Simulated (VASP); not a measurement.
A run of VASP 6.6.1:

Contents of POSCAR:

```
Si16C17
1.0
    6.1879230300      0.0000000600      0.0000000000
   -3.0939615600      5.3588985100      0.0000000000
    0.0000000000      0.0000000000     10.1287833600
Si C
16 17
Direct
    0.3398663300      0.1649887600      0.9454538700
    0.1735642900      0.3427134100      0.4446309500
    0.0033524300      0.0003594400      0.6944474200
    0.0068924000      0.0059812700      0.1945016000
    0.3448140500      0.6686372600      0.9677983900
    0.1663076600      0.8365246200      0.4411122500
   -0.0818055800      0.4575691900      0.6698246800
    0.0032804300      0.5018219900      0.1965589200
    0.8386397200      0.1672842200      0.9445831000
    0.6668057400      0.3293737800      0.4369508500
    0.5370434200      0.0679621700      0.6731976300
    0.5057621900      0.0015508700      0.1970118900
    0.8423890400      0.6716082100      0.9442942400
    0.6747562900      0.8345768400      0.4421316100
    0.5275431800      0.4571067200      0.6748875100
    0.5081982800      0.5005852400      0.1977560800
    0.3314273100      0.1448511200      0.7581205200
    0.1739323400      0.3397751500      0.2545537400
    0.0073836800      0.0090897200      0.5075967500
    0.0072215100      0.0044515400      0.0042739800
    0.3325344200      0.6121318900      0.7910299900
    0.1702309900      0.8379931400      0.2530092600
   -0.0064867800      0.5044079200      0.4900448600
    0.0065393000      0.5036665600      0.0072525000
    0.8231374500      0.1504391400      0.7568236200
    0.6692721600      0.3286655600      0.2518704000
    0.4989844000     -0.0075478800      0.4957605900
    0.5082762300      0.0023823000      0.0096358300
    0.8358609600      0.6719736600      0.7541724800
    0.6759085100      0.8367343600      0.2541364500
    0.5125216000      0.5021657900      0.4936824400
    0.5124055600      0.5000478600      0.0107654600
    0.2385097000      0.4911492500      0.6885031600
```

File INCAR.step1:

```
PREC     = Accurate       # precision mode
ENCUT    = 520            # plane-wave cutoff, eV
EDIFF    = 1E-5           # SCF threshold, eV
ISMEAR   = -1             # smearing method
SIGMA    = 0.01           # smearing width, eV
LREAL    = Auto         
LASPH    = True           # aspherical terms in the spheres
NELM     = 120            # most SCF steps
ALGO     = Normal         # electronic algorithm
ISIF     = 2              # what is computed and relaxed
LWAVE    = True           # write WAVECAR
LCHARG   = False          # write CHGCAR
NBANDS   = 88             # bands
GGA      = PE             # functional
GGA_COMPAT= False
```

Contents of INCAR.step2:

```
PREC     = Accurate       # precision mode
ENCUT    = 520            # plane-wave cutoff, eV
EDIFF    = 1E-6           # SCF threshold, eV
ISMEAR   = -1             # smearing method
SIGMA    = 0.01           # smearing width, eV
LREAL    = Auto         
LASPH    = True           # aspherical terms in the spheres
NELM     = 120            # most SCF steps
ALGO     = Normal         # electronic algorithm
ISIF     = 2              # what is computed and relaxed
LWAVE    = False          # write WAVECAR
LCHARG   = False          # write CHGCAR
GGA      = PE             # functional
LHFCALC  = True           # exact exchange
AEXX     = 0.25           # exact-exchange fraction
PRECFOCK = Fast         
NBANDS   = 88             # bands
ISTART   = 1            
GGA_COMPAT= False
```

Contents of KPOINTS:

```
regular mesh
0
Gamma
  1 1 1
```

Potentials or basis: VASP PAW PBE potentials, release 64 (Si, C).

Command:

```console
$ cat potpaw_PBE.64/Si/POTCAR potpaw_PBE.64/C/POTCAR > POTCAR
$ cp INCAR.step1 INCAR
$ mpirun -np 1 vasp_gam > vasp.out
$ cp INCAR.step2 INCAR
$ mpirun -np 1 vasp_gam > vasp.out
```

Hardware: 1 thread of Intel Xeon 8481C, with other jobs on the host.

**Question.** Estimate the wall time of this run.

**Answer.** It took 4.3 min on 1 thread of Intel Xeon 8481C, on a shared host, peak memory 0.47 GiB. Counts: k points 1.
